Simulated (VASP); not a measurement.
# Ge (I4_1/amd) in VASP: a series of runs, part 2 of 2

VASP 6.6.1. The steps go on from the part before.

## Step 3: Single point, PBE

This run uses another cell than the first one, of 21.27 Å³/atom.

Contents of INCAR:

```
  ALGO = Fast
  EDIFF = 1E-6
  ENCUT = 520
  GGA = PE
  ISIF = 2
  ISMEAR = 0
  LASPH = T
  LCHARG = F
  LREAL = F
  LWAVE = F
  NBANDS = 51
  NELM = 80
  PREC = Accurate
  SIGMA = 0.1
```

Contents of KPOINTS:

```
k-points
0
Gamma
  6 6 6
```

Contents of POSCAR:

```
Ge
1.0
   -3.6803491570      3.6803491570      2.3550797822
    3.6803491570     -3.6803491570      2.3550797822
    3.6803491570      3.6803491570     -2.3550797822
Ge
6
Direct
    0.0000000000      0.0000000000      0.0000000000
    0.7500000000      0.2500000000      0.5000000000
    0.3750000000      0.6250000000      0.7500000000
    0.3750000000      0.1250000000      0.7500000000
    0.3750000000      0.6250000000      0.2500000000
    0.8750000000      0.6250000000      0.2500000000
```

Potentials or basis: VASP PAW PBE potentials, release 64 (Ge_d).

Started as:

```sh
> cat potpaw_PBE.64/Ge_d/POTCAR > POTCAR
> mpirun -np 1 vasp_std > vasp.out
```

OUTCAR:

```text
EDIFF = 1E-6
   ENCUT = 520
   GGA = PE
   ISIF = 2
   ISMEAR = 0
   LASPH = T
   LREAL = F
   NELM = 80
   PREC = Accurate

 ion  position               nearest neighbor table
   1  0.000  0.000  0.000-   4 2.55   6 2.55   5 2.55   3 2.55
   2  0.750  0.250  0.500-   4 2.55   6 2.55   3 2.55   5 2.55
   3  0.375  0.625  0.750-   1 2.55   2 2.55   5 2.86   5 2.86   4 2.86   4 2.86
   4  0.375  0.125  0.750-   1 2.55   2 2.55   3 2.86   6 2.86   3 2.86   6 2.86
   5  0.375  0.625  0.250-   2 2.55   1 2.55   6 2.86   3 2.86   3 2.86   6 2.86
   6  0.875  0.625  0.250-   1 2.55   2 2.55   4 2.86   5 2.86   5 2.86   4 2.86

  LATTYP: Found a body centered tetragonal cell.
 ALAT       =     7.3606983140
 C/A-ratio  =     0.6399066180

  Lattice vectors:

 A1 = (  -3.6803491570,   3.6803491570,   2.3550797822)
 A2 = (   3.6803491570,  -3.6803491570,   2.3550797822)
 A3 = (   3.6803491570,   3.6803491570,  -2.3550797822)

Analysis of symmetry for initial positions (statically):
=====================================================================
 Subroutine PRICEL returns:
 Original cell was already a primitive cell.

 Routine SETGRP: Setting up the symmetry group for a
 body centered tetragonal supercell.

 Subroutine GETGRP returns: Found 16 space group operations
 (whereof  8 operations were pure point group operations)
 out of a pool of 16 trial point group operations.

The static configuration has the point symmetry D_2d.
 The point group associated with its full space group is D_4h.

Analysis of symmetry for dynamics (positions and initial velocities):
=====================================================================
 Subroutine PRICEL returns:
 Original cell was already a primitive cell.

 Routine SETGRP: Setting up the symmetry group for a
 body centered tetragonal supercell.

 Subroutine GETGRP returns: Found 16 space group operations
 (whereof  8 operations were pure point group operations)
 out of a pool of 16 trial point group operations.

The dynamic configuration has the point symmetry D_2d.
 The point group associated with its full space group is D_4h.

 Subroutine INISYM returns: Found 16 space group operations
 (whereof  8 operations are pure point group operations),
 and found     1 'primitive' translations

----------------------------------------------------------------------------------------

                                     Primitive cell

  volume of cell :     127.5979

  direct lattice vectors                    reciprocal lattice vectors
    -3.680349157  3.680349157  2.355079782     0.000000000  0.135856675  0.212307033
     3.680349157 -3.680349157  2.355079782     0.135856675  0.000000000  0.212307033
     3.680349157  3.680349157 -2.355079782     0.135856675  0.135856675  0.000000000

  length of vectors
     5.712822474  5.712822474  5.712822474     0.252054185  0.252054185  0.192130353

  position of ions in fractional coordinates (direct lattice)
     0.000000000  0.000000000  0.000000000
     0.750000000  0.250000000  0.500000000
     0.375000000  0.625000000  0.750000000
[... 36 lines left out ...]

 Found     30 irreducible k-points:

 Following reciprocal coordinates:
            Coordinates               Weight
  0.000000  0.000000  0.000000      1.000000
  0.166667 -0.000000  0.000000      8.000000
  0.333333 -0.000000  0.000000      8.000000
  0.500000  0.000000  0.000000      4.000000
  0.166667  0.166667  0.000000      8.000000
  0.333333  0.166667  0.000000     16.000000
[... 16 lines left out ...]
 -0.333333 -0.333333  0.166667      8.000000
 -0.166667 -0.333333  0.166667      8.000000
 [... further k-points ...]
   k-points           NKPTS =     30   k-points in BZ     NKDIM =     30   number of bands    NBANDS=     51
   number of dos      NEDOS =    301   number of ions     NIONS =      6
   total plane-waves  NPLWV =  74088
   dimension x,y,z NGX =    42 NGY =   42 NGZ =   42
   dimension x,y,z NGXF=    84 NGYF=   84 NGZF=   84
   ions per type =               6
   NGX,Y,Z   is equivalent  to a cutoff of  12.22, 12.22, 12.22 a.u.
   NGXF,Y,Z  is equivalent  to a cutoff of  24.44, 24.44, 24.44 a.u.
 SYSTEM =  unknown system
   PREC   = accura    normal or accurate (medium, high low for compatibility)
   ISTART =      0    job   : 0-new  1-cont  2-samecut
   ICHARG =      2    charge: 1-file 2-atom 10-const
   ISPIN  =      1    spin polarized calculation?
   LNONCOLLINEAR =      F non collinear calculations
   LSORBIT =      F    spin-orbit coupling
   LASPH  =      T    aspherical Exc in radial PAW
   ENCUT  =  520.0 eV  38.22 Ry    6.18 a.u.  10.62 10.62 10.62*2*pi/ulx,y,z
   NELM   =     80;   NELMIN=  2; NELMDL= -5     # of ELM steps
   EDIFF  = 0.1E-05   stopping-criterion for ELM
   LREAL  =      F    real-space projection
   EDIFFG = 0.1E-04   stopping-criterion for IOM
   NSW    =      0    number of steps for IOM
   IBRION =     -1    ionic relax: 0-MD 1-quasi-New 2-CG
   NFREE  =      0    steps in history (QN), initial steepest desc. (CG)
   ISIF   =      2    stress and relaxation
   ISYM   =      2    0-nonsym 1-usesym 2-fastsym
   POTIM  = 0.5000    time-step for ionic-motion
   TEBEG  =    0.0;   TEEND  =   0.0 temperature during run
   PSTRESS=    0.0 pullay stress
   NELECT =      84.0000    total number of electrons
   NUPDOWN=      -1.0000    fix difference up-down
   EMIN   =  10.00;   EMAX   =-10.00  energy-range for DOS
   EFERMI =   0.00;   METHOD = LEGACY
   ISMEAR =     0;   SIGMA  =   0.10  broadening in eV -4-tet -1-fermi 0-gaus
   EFERMI_NEDOS =   21; number of points for ismear=-14 and -15
   IALGO  =     68    algorithm
   IMIX   =      4    mixing-type and parameters
     AMIX     =   0.40;   BMIX     =  1.00
     AMIX_MAG =   1.60;   BMIX_MAG =  1.00
  volume/ion in A,a.u.               =      21.27       143.51
  Fermi-wavevector in a.u.,A,eV,Ry     =   1.424142  2.691239 27.595080  2.028181
  Thomas-Fermi vector in A             =   2.544665
   LORBIT       =      0    0 simple, 1 ext, 2 COOP (PROOUT), +10 PAW based schemes
   GGA     = PE    functional components
   LHFCALC =     F    Hartree Fock is set to
   AEXX    =    0.0000 exact exchange contribution
   IVDW    =     0    specifies the selected vdW correction
   LEPSILON=     F    determine dielectric tensor
   LRPA    =     F    only Hartree local field effects (RPA)
 non-spin polarized calculation
 RMM-DIIS sequential band-by-band and
 Gauss-broadening in eV      SIGMA  =   0.10
  energy-cutoff  :      520.00
  volume of cell :      127.60
 maximum number of plane-waves:      3454
   NGX = 21   NGY = 21   NGZ = 21

 number of electron      83.9999990 magnetization

 Free energy of the ion-electron system (eV)
  ---------------------------------------------------
  ext. energy  EPLUGINS =         0.00000000
  ---------------------------------------------------
  free energy    TOTEN  =       -25.25780286 eV

  energy without entropy =      -25.24657743  energy(sigma->0) =      -25.25219015

 E-fermi :   5.4196     XC(G=0): -10.5173

 val. band max:        5.4150596235   @ k =   0.1667   0.1667   0.1667
 cond. band min:       5.4493491109   @ k =   0.3333   0.3333   0.0000
 fundamental gap:      0.0342894874
 Fermi energy:         5.4196165623

 k-point     1 :       0.0000    0.0000    0.0000
  band No.  band energies     occupation
      1     -19.4878      2.00000
      2     -19.4878      2.00000
      3     -19.4475      2.00000
      4     -19.4340      2.00000
      5     -19.4129      2.00000
      6     -19.4129      2.00000
[... 1285 lines left out ...]
     50      11.0028      0.00000
     51      11.6149      0.00000

 [... further k-points ...]

------------------------ aborting loop because EDIFF is reached ----------------------------------------

  FORCE on cell =-STRESS in cart. coord.  units (eV):
  Direction    XX          YY          ZZ          XY          YZ          ZX
  --------------------------------------------------------------------------------------
  -------------------------------------------------------------------------------------
  Total        0.0426864      0.0426864      0.1361026      0.0000000      0.0000000      0.0000000
  in kB        0.5359901      0.5359901      1.7089653      0.0000000      0.0000000      0.0000000
  external PRESSURE =       0.9269818 kB  Pullay stress =       0.0000000 kB

 VOLUME and BASIS-vectors are now :
 -----------------------------------------------------------------------------
  energy-cutoff  :      520.00
  volume of cell :      127.60
      direct lattice vectors                 reciprocal lattice vectors
    -3.680349157  3.680349157  2.355079782     0.000000000  0.135856675  0.212307033
     3.680349157 -3.680349157  2.355079782     0.135856675  0.000000000  0.212307033
     3.680349157  3.680349157 -2.355079782     0.135856675  0.135856675  0.000000000

 POSITION                                       TOTAL-FORCE (eV/Angst)
 -----------------------------------------------------------------------------------
      0.00000      0.00000      0.00000        -0.000000      0.000000     -0.000000
      0.00000      3.68035      1.17754         0.000000     -0.000000      0.000000
      3.68035      1.84017      0.58877         0.000000      0.000000      0.000000
      1.84017      3.68035     -0.58877         0.000000      0.000000      0.000000
      1.84017     -0.00000      1.76631         0.000000      0.000000      0.000000
      0.00000      1.84017      2.94385         0.000000      0.000000      0.000000
 -----------------------------------------------------------------------------------
    total drift:                               -0.000000      0.000000      0.000000

  FREE ENERGIE OF THE ION-ELECTRON SYSTEM (eV)
  ---------------------------------------------------
  free  energy   TOTEN  =       -25.2578028609 eV

  energy  without entropy=      -25.2465774295  energy(sigma->0) =      -25.25219015
```

OSZICAR:

```text
N       E                     dE             d eps       ncg     rms          rms(c)
DAV:   1     0.888936745756E+03    0.88894E+03   -0.39830E+04  3549   0.466E+03
DAV:   2     0.143138381590E+03   -0.74580E+03   -0.72556E+03  3060   0.979E+02
DAV:   3    -0.127553089694E+02   -0.15589E+03   -0.15229E+03  3243   0.244E+02
DAV:   4    -0.249995148561E+02   -0.12244E+02   -0.11976E+02  3598   0.739E+01
DAV:   5    -0.253484962096E+02   -0.34898E+00   -0.34803E+00  3464   0.140E+01    0.377E+00
RMM:   6    -0.252814677858E+02    0.67028E-01   -0.13314E-01  3692   0.275E+00    0.218E+00
RMM:   7    -0.252555402666E+02    0.25928E-01   -0.10498E-01  3821   0.216E+00    0.223E-01
RMM:   8    -0.252568828225E+02   -0.13426E-02   -0.20568E-02  3937   0.121E+00    0.124E-01
RMM:   9    -0.252576740646E+02   -0.79124E-03   -0.73544E-03  4845   0.518E-01    0.115E-01
RMM:  10    -0.252578645014E+02   -0.19044E-03   -0.93007E-04  3846   0.227E-01    0.571E-02
RMM:  11    -0.252577900055E+02    0.74496E-04   -0.40118E-04  3909   0.164E-01    0.834E-03
RMM:  12    -0.252578008558E+02   -0.10850E-04   -0.11286E-04  4230   0.547E-02    0.584E-03
RMM:  13    -0.252578029458E+02   -0.20900E-05   -0.15131E-05  3723   0.253E-02    0.567E-03
RMM:  14    -0.252578028609E+02    0.84909E-07   -0.46978E-06  2646   0.119E-02
   1 F= -.25257803E+02 E0= -.25252190E+02  d E =-.112254E-01
```

It took 4 min on 1 thread of Oxide Virtual Turin-like, shared host; peak memory 0.27 GiB.

What came out:

```
Free energy            : -25.2578 eV
Pressure               : 0.1 GPa
Band gap on the k mesh : zero (bands 42 and 43 overlap by 2.47 eV)
```

Stress tensor (GPa, compression positive):
```
0.05 0.00 0.00
0.00 0.05 0.00
0.00 0.00 0.17
```

## Step 4: Relaxation of cell and atoms, PBE

Contents of INCAR:

```
SYSTEM = Ge
PREC = Accurate ; ENCUT = 600
EDIFF = 1E-6 ; ISMEAR = 0
SIGMA = 0.1 ; LREAL = .FALSE.
LASPH = .TRUE. ; NELM = 60
ALGO = Fast ; ISIF = 3
LWAVE = .FALSE. ; LCHARG = .FALSE.
GGA = PE ; IBRION = 2
NSW = 90 ; EDIFFG = -0.04
```

Contents of KPOINTS:

```
Automatic mesh
0
G
  6 6 6
  0 0 0
```

POSCAR: that of step 3 with these lines changed.

```diff
@@ -2,5 +2,5 @@
 1.0
-   -3.6803491570      3.6803491570      2.3550797822
-    3.6803491570     -3.6803491570      2.3550797822
-    3.6803491570      3.6803491570     -2.3550797822
+   -3.1825548000      3.1825548000      2.2037298000
+    3.1825548000     -3.1825548000      2.2037298000
+    3.1825548000      3.1825548000     -2.2037298000
 Ge
```

Started as:

```sh
> cat potpaw_PBE.64/Ge_d/POTCAR > POTCAR
> mpirun -np 1 vasp_std > vasp.out
```

It took 25 min on 1 thread of Oxide Virtual Turin-like, shared host; peak memory 0.29 GiB.

It converged, with:

- Free energy: -25.2374 eV
- Relaxed volume: 21.19 Å³/atom
- Relaxed cell: a = 5.697 Å, b = 5.697 Å, c = 5.697 Å, α = 99.95°, β = 99.95°, γ = 130.88°
- Space group after relaxing (to 0.1 Å): I4_1/amd (No. 141)
- Energy gained by relaxing: 676.1 meV/atom
- Ionic steps: 8
- Pressure after relaxing: 0.1 GPa
- Band gap on the k mesh: zero (bands 42 and 43 overlap by 2.40 eV)

Stress tensor (GPa, compression positive):
```
 0.16  0.00  0.00
 0.00  0.16  0.00
 0.00  0.00 -0.14
```

Step by step:
```tsv
step	energy change (eV)	largest force (eV/Å)	pressure (GPa)	volume (Å³)
1	0.0000	0.0000	48.21	89.28
2	-2.8493	0.0000	-8.55	160.53
3	-3.9926	0.0000	0.26	125.75
4	-3.9933	0.0000	-0.06	126.57
5	-4.0041	0.0000	0.00	126.68
6	-4.0374	0.0000	0.05	126.97
7	-4.0417	0.0000	0.33	127.24
8	-4.0563	0.0000	0.06	127.15
```

Final structure:
```
CELL_PARAMETERS angstrom
-3.66377 3.66377 2.36808
3.66377 -3.66377 2.36808
3.66377 3.66377 -2.36808
ATOMIC_POSITIONS crystal
Ge 0.00000 0.00000 0.00000
Ge 0.75000 0.25000 0.50000
Ge 0.37500 0.62500 0.75000
Ge 0.37500 0.12500 0.75000
Ge 0.37500 0.62500 0.25000
Ge 0.87500 0.62500 0.25000
```

Levels at points of the mesh, in eV from the Fermi level:
```
           k point  band 38  band 39  band 40  band 41  band 42  band 43  band 44  band 45  band 46  band 47
(0.00, 0.00, 0.00)    -3.55    -3.39    -1.93    -1.93    -1.76    -1.76     0.01     0.01     1.08     3.44
(0.50, 0.00, 0.00)    -3.86    -2.43    -1.41    -1.10     0.24     0.89     1.16     1.18     2.81     3.92
(0.50, 0.50, 0.00)    -3.53    -3.19    -3.19     0.40     0.40     0.96     0.96     1.40     1.40     2.55
(0.50, 0.50, 0.50)    -1.45    -1.23    -1.23     0.65     0.65     0.99     0.99     1.08     1.08     2.19
```

Caveat: the volume moved by over 15 % at a fixed basis, so the end points are rough.

## Step 5: The runs side by side

```csv
task,cell,cutoff (eV),gap on the mesh (eV),pressure (GPa)
single point,"a = 5.011 Å, angles 101.1, 101.1, 127.8°, 6 atoms",520,none,47.8
single point,"a = 5.713 Å, angles 99.8, 99.8, 131.3°, 6 atoms",520,none,0.1
relaxation of cell and atoms,"relaxed from a = 5.011 Å, angles 101.1, 101.1, 127.8°, 6 atoms",600,none,0.1
```

Alike in all rows: level PBE; potentials or basis VASP PAW PBE potentials, release 64 (Ge_d); no spin polarisation; k mesh 6 × 6 × 6; smearing gaussian 0.1 eV.

Caveats: the cell stands under pressure (at least some runs); the volume moved by over 15 % at a fixed basis, so the end points are rough (at least some runs).

Absolute energies hang on the potentials; compare differences alone.

The gap in the log of VASP goes by the Fermi energy; the results here count the filled bands.